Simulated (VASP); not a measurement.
Crystal: CaAlSiH.

```
Ca Al Si H
1.0
     4.14328    0.00000    0.00000
    -2.07164    3.58819    0.00000
     0.00000    0.00000    4.69823
Ca Al Si H
1 1 1 1
Cartesian
  0.0000 0.0000 4.6979
  2.0716 1.1961 2.1476
  0.0000 2.3921 2.6587
  2.0716 1.1961 0.3936
```

| Item | Value |
| --- | --- |
| Program | VASP 6.6.1 |
| Task | relaxation of cell and atoms |
| Functional | LDA |
| Potentials or basis | VASP PAW LDA potentials, release 64 (Ca_sv, Al, Si, H) |
| Cutoff | 600 eV |
| k mesh | 12 × 12 × 8 |
| Occupations | gaussian, width 0.01 eV |
| Spin | no spin polarisation |

At the start: pressure -3.5 GPa; volume 17.46 Å³/atom.

Question: Where does the relaxation end?

Answer: Over 14 steps the energy falls by 14.5 meV/atom and the volume is 16.19 Å³/atom (-7.3 %); space group P3m1 (No. 156, to 0.05 Å).

The path:
```csv
step,energy change (eV),largest force (eV/Å),pressure (GPa),volume (Å³)
1,0.0000,0.0448,-3.53,69.85
2,-0.0425,0.1788,0.14,66.03
3,-0.0425,0.1733,-0.02,66.17
4,-0.0473,0.1588,-0.01,65.92
5,-0.0547,0.1245,0.07,65.14
6,-0.0549,0.1185,0.09,64.98
7,-0.0569,0.0766,-0.07,64.98
8,-0.0569,0.0737,-0.10,64.98
9,-0.0577,0.0316,0.03,64.81
10,-0.0579,0.0125,0.13,64.68
11,-0.0579,0.0205,-0.15,64.88
12,-0.0580,0.0130,-0.02,64.78
13,-0.0580,0.0077,-0.01,64.77
14,-0.0580,0.0015,-0.01,64.76
```

Final structure:
```yaml
crystal:
  lattice:
    - [4.09270, 0.00000, 0.00000]
    - [-2.04635, 3.54438, 0.00000]
    - [0.00000, 0.00000, 4.46409]
  atoms:
    - { symbol: Ca, position: [0.00000, 0.00000, 0.00696] }
    - { symbol: Al, position: [0.66667, 0.33333, 0.46416] }
    - { symbol: Si, position: [0.33333, 0.66667, 0.56575] }
    - { symbol: H, position: [0.66667, 0.33333, 0.06983] }
```

Time and hardware: the LDA cell relaxation behind this (4 atoms in its input) took 13 min of wall time on one MPI rank of Intel Xeon Platinum 8488C (Sapphire Rapids). The command was `mpirun -np 1 vasp_std > vasp.out`. The host was shared with other jobs, which can slow a run.
